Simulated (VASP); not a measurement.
Wanted: the native input for a VASP 6.6.1 run.

| Property | Result |
| --- | --- |
| Task | relaxation of cell and atoms |
| Functional | PBE |
| Potentials or basis | VASP PAW PBE potentials, release 64 (Al, As) |
| Cutoff | 500 eV |
| k mesh | 12 × 12 × 12 |
| Occupations | fermi-dirac, width 0.05 eV |
| Spin | no spin polarisation |
| Target pressure | -0.09 GPa |
| Dipole correction | no |
| Further INCAR settings | ALGO = Normal; EDIFF = 1e-07; IBRION = 2; EDIFFG = -0.005; NSW = 32; ISIF = 3 |

The structure of AlAs (zincblende type) lies in POSCAR:

```
AlAs
1.0
    0.0000000000      2.8653174750      2.8653174750
    2.8653174750      0.0000000000      2.8653174750
    2.8653174750      2.8653174750      0.0000000000
Al As
1 1
Direct
    0.0000000000      0.0000000000      0.0000000000
    0.2500000000      0.2500000000      0.2500000000
```

These files were run (other wordings do the same):

INCAR

```
ALGO = Normal ; EDIFF = 1E-7
EDIFFG = -0.005 ; ENCUT = 500
GGA = PE ; GGA_COMPAT = F
IBRION = 2 ; ISIF = 3
ISMEAR = -1 ; LASPH = T
LCHARG = F ; LREAL = F
LWAVE = F ; NELM = 120
NELMIN = 4 ; NSW = 32
PREC = Accurate ; PSTRESS = -0.8999999999999999
SIGMA = 0.05
```

KPOINTS

```
k-points
0
Gamma
  12 12 12
```

Potentials or basis: VASP PAW PBE potentials, release 64 (Al, As).

Command:

```console
$ cat potpaw_PBE.64/Al/POTCAR potpaw_PBE.64/As/POTCAR > POTCAR
$ mpirun -np 1 vasp_std > vasp.out
```

It gave:

```yaml
Relaxed_volume: 23.58 Å³/atom
Relaxed_cell: a = 4.055 Å, b = 4.055 Å, c = 4.055 Å, α = 60.00°, β = 60.00°, γ = 60.00°
Space_group_after_relaxing_to_0.05_Å: F-43m (No. 216)
Energy_change_on_relaxing_the_enthalpy_is_what_falls: +0.0 meV/atom
Ionic_steps: 3
Pressure_after_relaxing: -0.1 GPa
Band_gap_on_the_k_mesh: 1.50 eV, indirect (least direct gap 1.75 eV)
```

Caveat: the cell is relaxed towards a set pressure, so the enthalpy falls and the energy may rise.

It took 80 s on 1 thread of Intel Xeon 8259CL, on a shared host, peak memory 0.19 GiB.
